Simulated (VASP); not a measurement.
**HfMg3: single point with PBE**

HfMg3:

```xyz
4
Lattice="4.4103 0.0422 -0.0559 0.0422 4.4121 -0.0020 -0.0559 -0.0020 4.4703" Properties=species:S:1:pos:R:3 pbc="T T T"
Hf    0.0050   -0.0423   -0.0118
Mg   -0.0531    2.2157    2.2695
Mg    2.2462    2.2614   -0.0542
Mg    2.1985    0.0174    2.2088
```

This cell differs from its parent crystal: atoms moved at random and the cell strained at random.

```
Program             : VASP 6.6.1
Task                : single point
Functional          : PBE
Potentials or basis : VASP PAW PBE potentials, release 64 (Hf_pv, Mg)
Cutoff              : 520 eV
k mesh              : 8 × 8 × 8
Occupations         : gaussian, width 0.05 eV
Spin                : no spin polarisation
```

- Pressure: 0.2 GPa
- Largest force: 0.437 eV/Å
- Band gap on the k mesh: zero (band 8 reaches 3.72 eV, above the bottom of band 9 at 2.22 eV)

Forces on the atoms (eV/Å):
```
Hf   0.023  0.402  0.168
Mg   0.226 -0.171 -0.213
Mg  -0.095 -0.279  0.120
Mg  -0.154  0.048 -0.076
```

Stress tensor (GPa, compression positive):
```
 0.24 -1.02  1.28
-1.02  0.18  0.11
 1.28  0.11  0.31
```

Levels at points of the mesh, in eV from the Fermi level:
```tsv
k point	band 5	band 6	band 7	band 8	band 9	band 10	band 11	band 12
(0.00, 0.00, 0.00)	-1.21	-1.15	0.50	0.66	0.71	1.25	1.28	1.31
(0.50, 0.00, 0.00)	-4.59	-0.71	-0.35	-0.26	1.47	2.01	2.56	2.75
(0.00, 0.50, 0.00)	-4.59	-0.70	-0.35	-0.25	1.47	2.00	2.62	2.74
(0.50, 0.50, 0.00)	-3.10	-2.62	-2.48	0.17	0.23	1.57	2.28	2.42
(0.00, 0.00, 0.50)	-4.65	-0.70	-0.25	-0.25	1.48	1.88	2.69	2.77
(0.50, 0.00, 0.50)	-3.13	-2.72	-2.50	0.24	0.31	1.52	2.35	2.36
(0.00, 0.50, 0.50)	-3.15	-2.63	-2.59	0.25	0.29	1.52	2.35	2.36
(0.50, 0.50, 0.50)	-2.20	-2.10	-1.40	-0.89	-0.79	-0.67	-0.21	2.39
```

Run time: 4.9 min on 1 thread of Intel(R) Xeon(R) Platinum 8124M CPU @ 3.00GHz (Skylake/Cascade Lake), with other jobs on the host, peak memory 0.5 GiB.

Caveat: the cell differs from its parent crystal (atoms moved at random and the cell strained at random); spin-orbit coupling is left out, which moves the levels of the heavy elements.
